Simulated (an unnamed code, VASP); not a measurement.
# SnO in VASP and in the unnamed code

```xyz
4
Lattice="3.7920 0.0095 0.0000 0.0094 3.7537 0.0000 0.0000 0.0000 27.7045" Properties=species:S:1:pos:R:3 pbc="T T T"
Sn    1.1376    0.0028   10.6711
Sn    3.0383    1.8844    8.3289
O     1.1423    1.8797    9.4899
O    -0.7584   -0.0019    9.5101
```

Change from the starting cell: shear_xy strain +0.5%.

Alike in both runs: task single point; functional PBE; k mesh 8 × 8 × 1; occupations fermi-dirac, width 0.02 eV; no spin polarisation.

|  | VASP | unnamed code |
| --- | --- | --- |
| version | VASP 6.6.1 | unnamed code |
| potentials or method | VASP PAW PBE potentials, release 64 (Sn_d, O) | plane waves, PAW |
| plane-wave cutoff (eV) | 520 | 420 |
| valence electrons in the cell | 40 | 40 |

The unnamed code gave:

```
gap on the k mesh at the Fermi level (eV) : 3.06
rms of the force components (eV/Å)        : 0.220
```

Q: Estimate VASP's values.

A: gap on the k mesh at the Fermi level (eV): 3.05; rms of the force components (eV/Å): 0.260.

Cost of the runs:

- unnamed code: 7.9 s of wall time on 4 threads of an Arm Neoverse V1, started by `dft run input.yaml --threads 4 --pin off --max-ram 5529MiB --backend cpu --events-out ev --progress --plain --runs-dir out`.

Each time is that of a single run on a shared host, so it is rough. A run may also have computed things that aren't shown. The unnamed code was a development build. These times show the scale of the cost.
